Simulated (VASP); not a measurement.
# Ir (Fm-3m) in VASP: a series of runs

Ir is run at these levels: PBE+D3(BJ); tasks: single point, relaxation of cell and atoms.

Program: VASP 6.6.1. These are calculated values, not measurements. Logs are shortened: lines on timing, memory, paths and dates and some standing lists are left out, and cuts for length are marked.

## Step 1: The cell of the first run

The structure is cubic, space group Fm-3m (No. 225). Conventional cell: a = 3.854 Å, b = 3.854 Å, c = 3.854 Å, α = 90.00°, β = 90.00°, γ = 90.00°. Ir (site symmetry m-3m) has 12 Ir at 2.73 Å within 3.6 Å.

## Step 2: Single point, PBE+D3(BJ)

INCAR reads:

```
SYSTEM = Ir
ALGO = Normal ; EDIFF = 1E-6
ENCUT = 500 ; GGA = PE
GGA_COMPAT = .FALSE. ; ISIF = 2
ISMEAR = 0 ; IVDW = 12
LASPH = .TRUE. ; LCHARG = .FALSE.
LREAL = .FALSE. ; LWAVE = .FALSE.
NBANDS = 10 ; NELM = 120
PREC = Accurate ; SIGMA = 0.1
```

KPOINTS reads:

```
k-points
0
G
  8 8 8
  0 0 0
```

POSCAR reads:

```
Ir
1.0
    0.0000000000      1.9269646700      1.9269646700
    1.9269646700      0.0000000000      1.9269646700
    1.9269646700      1.9269646700      0.0000000000
Ir
1
Direct
    0.0000000000      0.0000000000      0.0000000000
```

Potentials or basis: VASP PAW PBE potentials, release 64 (Ir).

Command:

```sh
cat potpaw_PBE.64/Ir/POTCAR > POTCAR
mpirun -np 1 vasp_std > vasp.out
```

OUTCAR:

```text
SYSTEM = Ir
   EDIFF = 1E-6
   ENCUT = 500
   GGA = PE
   ISIF = 2
   ISMEAR = 0
   IVDW = 12
   LASPH = .TRUE.
   LREAL = .FALSE.
   NELM = 120
   PREC = Accurate
 IVDW          = 12

 ion  position               nearest neighbor table
   1  0.000  0.000  0.000-

  LATTYP: Found a face centered cubic cell.
 ALAT       =     3.8539293400

  Lattice vectors:

 A1 = (   0.0000000000,   1.9269646700,   1.9269646700)
 A2 = (   1.9269646700,   0.0000000000,   1.9269646700)
 A3 = (   1.9269646700,   1.9269646700,   0.0000000000)

Analysis of symmetry for initial positions (statically):
=====================================================================
 Subroutine PRICEL returns:
 Original cell was already a primitive cell.

 Routine SETGRP: Setting up the symmetry group for a
 face centered cubic supercell.

 Subroutine GETGRP returns: Found 48 space group operations
 (whereof 48 operations were pure point group operations)
 out of a pool of 48 trial point group operations.

The static configuration has the point symmetry O_h .

Analysis of symmetry for dynamics (positions and initial velocities):
=====================================================================
 Subroutine PRICEL returns:
 Original cell was already a primitive cell.

 Routine SETGRP: Setting up the symmetry group for a
 face centered cubic supercell.

 Subroutine GETGRP returns: Found 48 space group operations
 (whereof 48 operations were pure point group operations)
 out of a pool of 48 trial point group operations.

The dynamic configuration has the point symmetry O_h .

 Subroutine INISYM returns: Found 48 space group operations
 (whereof 48 operations are pure point group operations),
 and found     1 'primitive' translations

----------------------------------------------------------------------------------------

                                     Primitive cell

  volume of cell :      14.3104

  direct lattice vectors                    reciprocal lattice vectors
     0.000000000  1.926964670  1.926964670    -0.259475437  0.259475437  0.259475437
     1.926964670  0.000000000  1.926964670     0.259475437 -0.259475437  0.259475437
     1.926964670  1.926964670  0.000000000     0.259475437  0.259475437 -0.259475437

  length of vectors
     2.725139571  2.725139571  2.725139571     0.449424640  0.449424640  0.449424640

  position of ions in fractional coordinates (direct lattice)
     0.000000000  0.000000000  0.000000000

  ion indices of the primitive-cell ions
   primitive index   ion index
                 1           1

----------------------------------------------------------------------------------------

 KPOINTS: k-points

Automatic generation of k-mesh.
 Grid dimensions read from file:
 generate k-points for:    8    8    8

 Generating k-lattice:

  Cartesian coordinates                     Fractional coordinates (reciprocal lattice)
    -0.032434430  0.032434430  0.032434430     0.125000000  0.000000000  0.000000000
     0.032434430 -0.032434430  0.032434430     0.000000000  0.125000000  0.000000000
     0.032434430  0.032434430 -0.032434430     0.000000000  0.000000000  0.125000000

  Length of vectors
     0.056178080  0.056178080  0.056178080

  Shift w.r.t. Gamma in fractional coordinates (k-lattice)
     0.000000000  0.000000000  0.000000000

 Subroutine IBZKPT returns following result:
 ===========================================

 Found     29 irreducible k-points:

 Following reciprocal coordinates:
            Coordinates               Weight
  0.000000  0.000000  0.000000      1.000000
  0.125000  0.000000  0.000000      8.000000
  0.250000  0.000000  0.000000      8.000000
  0.375000  0.000000  0.000000      8.000000
  0.500000  0.000000  0.000000      4.000000
  0.125000  0.125000  0.000000      6.000000
[... 16 lines left out ...]
  0.500000  0.250000  0.125000     48.000000
 -0.375000  0.250000  0.125000     24.000000
 [... further k-points ...]
   k-points           NKPTS =     29   k-points in BZ     NKDIM =     29   number of bands    NBANDS=     10
   number of dos      NEDOS =    301   number of ions     NIONS =      1
   total plane-waves  NPLWV =   8000
   dimension x,y,z NGX =    20 NGY =   20 NGZ =   20
   dimension x,y,z NGXF=    40 NGYF=   40 NGZF=   40
   ions per type =               1
   NGX,Y,Z   is equivalent  to a cutoff of  12.20, 12.20, 12.20 a.u.
   NGXF,Y,Z  is equivalent  to a cutoff of  24.40, 24.40, 24.40 a.u.
 SYSTEM =  Ir
   PREC   = accura    normal or accurate (medium, high low for compatibility)
   ISTART =      0    job   : 0-new  1-cont  2-samecut
   ICHARG =      2    charge: 1-file 2-atom 10-const
   ISPIN  =      1    spin polarized calculation?
   LNONCOLLINEAR =      F non collinear calculations
   LSORBIT =      F    spin-orbit coupling
   LASPH  =      T    aspherical Exc in radial PAW
   ENCUT  =  500.0 eV  36.75 Ry    6.06 a.u.   4.97  4.97  4.97*2*pi/ulx,y,z
   NELM   =    120;   NELMIN=  2; NELMDL= -5     # of ELM steps
   EDIFF  = 0.1E-05   stopping-criterion for ELM
   LREAL  =      F    real-space projection
   EDIFFG = 0.1E-04   stopping-criterion for IOM
   NSW    =      0    number of steps for IOM
   IBRION =     -1    ionic relax: 0-MD 1-quasi-New 2-CG
   NFREE  =      0    steps in history (QN), initial steepest desc. (CG)
   ISIF   =      2    stress and relaxation
   ISYM   =      2    0-nonsym 1-usesym 2-fastsym
   POTIM  = 0.5000    time-step for ionic-motion
   TEBEG  =    0.0;   TEEND  =   0.0 temperature during run
   PSTRESS=    0.0 pullay stress
   NELECT =       9.0000    total number of electrons
   NUPDOWN=      -1.0000    fix difference up-down
   EMIN   =  10.00;   EMAX   =-10.00  energy-range for DOS
   EFERMI =   0.00;   METHOD = LEGACY
   ISMEAR =     0;   SIGMA  =   0.10  broadening in eV -4-tet -1-fermi 0-gaus
   EFERMI_NEDOS =   21; number of points for ismear=-14 and -15
   IALGO  =     38    algorithm
   IMIX   =      4    mixing-type and parameters
     AMIX     =   0.40;   BMIX     =  1.00
     AMIX_MAG =   1.60;   BMIX_MAG =  1.00
  volume/ion in A,a.u.               =      14.31        96.57
  Fermi-wavevector in a.u.,A,eV,Ry     =   1.402615  2.650559 26.767147  1.967330
  Thomas-Fermi vector in A             =   2.525359
   LORBIT       =      0    0 simple, 1 ext, 2 COOP (PROOUT), +10 PAW based schemes
   GGA     = PE    functional components
   LHFCALC =     F    Hartree Fock is set to
   AEXX    =    0.0000 exact exchange contribution
   IVDW    =    12    specifies the selected vdW correction
   LEPSILON=     F    determine dielectric tensor
   LRPA    =     F    only Hartree local field effects (RPA)
 non-spin polarized calculation
 Gauss-broadening in eV      SIGMA  =   0.10
  energy-cutoff  :      500.00
  volume of cell :       14.31
 maximum number of plane-waves:       380
   NGX =  9   NGY =  9   NGZ =  9

 number of electron       9.0000000 magnetization

 Free energy of the ion-electron system (eV)
  ---------------------------------------------------
  ext. energy  EPLUGINS =         0.00000000
  ---------------------------------------------------
  free energy    TOTEN  =        -8.77653892 eV

  energy without entropy =       -8.76784386  energy(sigma->0) =       -8.77219139

 E-fermi :  10.2619     XC(G=0): -13.9190

 val. band max:       10.2173787478   @ k =  -0.3750   0.1250   0.0000
 cond. band min:      10.2829348685   @ k =  -0.3750   0.2500   0.0000
 fundamental gap:      0.0655561207
 Fermi energy:        10.2618798408

 k-point     1 :       0.0000    0.0000    0.0000
  band No.  band energies     occupation
      1      -0.7881      2.00000
      2       6.3901      2.00000
      3       6.3901      2.00000
      4       6.3901      2.00000
      5       9.0414      2.00000
      6       9.0414      2.00000
      7      24.5402      0.00000
      8      30.0806      0.00000
      9      30.0806      0.00000
     10      30.0806      0.00000

 k-point     2 :       0.1250    0.0000    0.0000
  band No.  band energies     occupation
      1      -0.1239      2.00000
      2       6.0757      2.00000
      3       6.6502      2.00000
      4       6.6502      2.00000
      5       8.9021      2.00000
      6       8.9021      2.00000
      7      25.6225      0.00000
      8      27.4999      0.00000
      9      31.1716      0.00000
     10      31.1716      0.00000

 k-point     3 :       0.2500    0.0000    0.0000
  band No.  band energies     occupation
      1       1.4012      2.00000
      2       5.8860      2.00000
      3       6.8293      2.00000
      4       6.8293      2.00000
      5       9.2198      2.00000
      6       9.2198      2.00000
      7      23.9566      0.00000
      8      26.9073      0.00000
      9      33.7832      0.00000
     10      33.7833      0.00000

 k-point     4 :       0.3750    0.0000    0.0000
  band No.  band energies     occupation
      1       2.1967      2.00000
      2       6.4861      2.00000
      3       6.4861      2.00000
      4       7.5644      2.00000
      5      10.4082      0.03848
      6      10.4082      0.03848
      7      20.0317      0.00000
      8      24.9928      0.00000
      9      31.5370      0.00000
     10      31.5370      0.00000
[... 222 lines left out ...]
 k-point    22 :       0.3750    0.2500    0.1250
  band No.  band energies     occupation
      1       2.7855      2.00000
      2       4.7674      2.00000
      3       6.3124      2.00000
      4       8.3754      2.00000
      5       8.4425      2.00000
      6      10.9853      0.00000
      7      24.4449      0.00000
      8      27.0655      0.00000
      9      28.7121      0.00000
     10      30.7578      0.00000

 k-point    23 :       0.5000    0.2500    0.1250
  band No.  band energies     occupation
      1       3.6585      2.00000
      2       5.3044      2.00000
      3       5.6882      2.00000
      4       7.9906      2.00000
      5      10.0620      1.99530
      6      13.0302      0.00000
      7      20.3634      0.00000
      8      25.5698      0.00000
      9      26.9499      0.00000
     10      31.5422      0.00000

 k-point    24 :      -0.3750    0.2500    0.1250
  band No.  band energies     occupation
      1       3.6845      2.00000
      2       5.0729      2.00000
      3       6.6574      2.00000
      4       7.6796      2.00000
      5      10.7772      0.00000
      6      15.3270      0.00000
      7      16.7880      0.00000
      8      25.8790      0.00000
      9      25.9689      0.00000
     10      29.9318      0.00000

 [... further k-points ...]

------------------------ aborting loop because EDIFF is reached ----------------------------------------

 Edisp (eV)   -0.72638

 E8    (eV) :    -0.3387

  FORCE on cell =-STRESS in cart. coord.  units (eV):
  Direction    XX          YY          ZZ          XY          YZ          ZX
  --------------------------------------------------------------------------------------
  -------------------------------------------------------------------------------------
  Total      -0.16815    -0.16815    -0.16815     0.00000    -0.00000     0.00000
  in kB     -18.82592   -18.82592   -18.82592     0.00000    -0.00000     0.00000
  external pressure =      -18.83 kB  Pullay stress =        0.00 kB

 VOLUME and BASIS-vectors are now :
 -----------------------------------------------------------------------------
  energy-cutoff  :      500.00
  volume of cell :       14.31
      direct lattice vectors                 reciprocal lattice vectors
     0.000000000  1.926964670  1.926964670    -0.259475437  0.259475437  0.259475437
     1.926964670  0.000000000  1.926964670     0.259475437 -0.259475437  0.259475437
     1.926964670  1.926964670  0.000000000     0.259475437  0.259475437 -0.259475437

 POSITION                                       TOTAL-FORCE (eV/Angst)
 -----------------------------------------------------------------------------------
      0.00000      0.00000      0.00000         0.000000     -0.000000     -0.000000
 -----------------------------------------------------------------------------------
    total drift:                                0.000000     -0.000000     -0.000000

  FREE ENERGIE OF THE ION-ELECTRON SYSTEM (eV)
  ---------------------------------------------------
  free  energy   TOTEN  =        -9.5029206881 eV

  energy  without entropy=       -9.4942256289  energy(sigma->0) =       -9.49857316
```

Run time: 8.2 s. Hardware: 1 thread of Intel Xeon 8259CL, shared host; peak memory 0.14 GiB.

Results:

* Free energy: -9.5029 eV
* Pressure: -1.9 GPa
* Band gap on the k mesh: zero (an odd number of electrons rules out a gap without spin polarisation)
* Dispersion energy per atom: -0.726 eV

Levels at points of the mesh, in eV from the Fermi level:
| k point | band 1 | band 2 | band 3 | band 4 | band 5 | band 6 | band 7 | band 8 | band 9 |
| --- | --- | --- | --- | --- | --- | --- | --- | --- | --- |
| (0.00, 0.00, 0.00) | -11.05 | -3.87 | -3.87 | -3.87 | -1.22 | -1.22 | 14.28 | 19.82 | 19.82 |
| (0.50, 0.00, 0.00) | -8.04 | -3.97 | -3.97 | -0.78 | 0.83 | 0.83 | 7.10 | 13.83 | 19.64 |
| (0.50, 0.50, 0.00) | -7.83 | -7.27 | 0.80 | 1.39 | 1.39 | 1.64 | 10.31 | 11.60 | 11.60 |

Caveat: spin-orbit coupling is left out, which moves the levels of the heavy elements.

(Part 1 of 2 ends here.)

The gap in the log of VASP goes by the Fermi energy; the results here count the filled bands.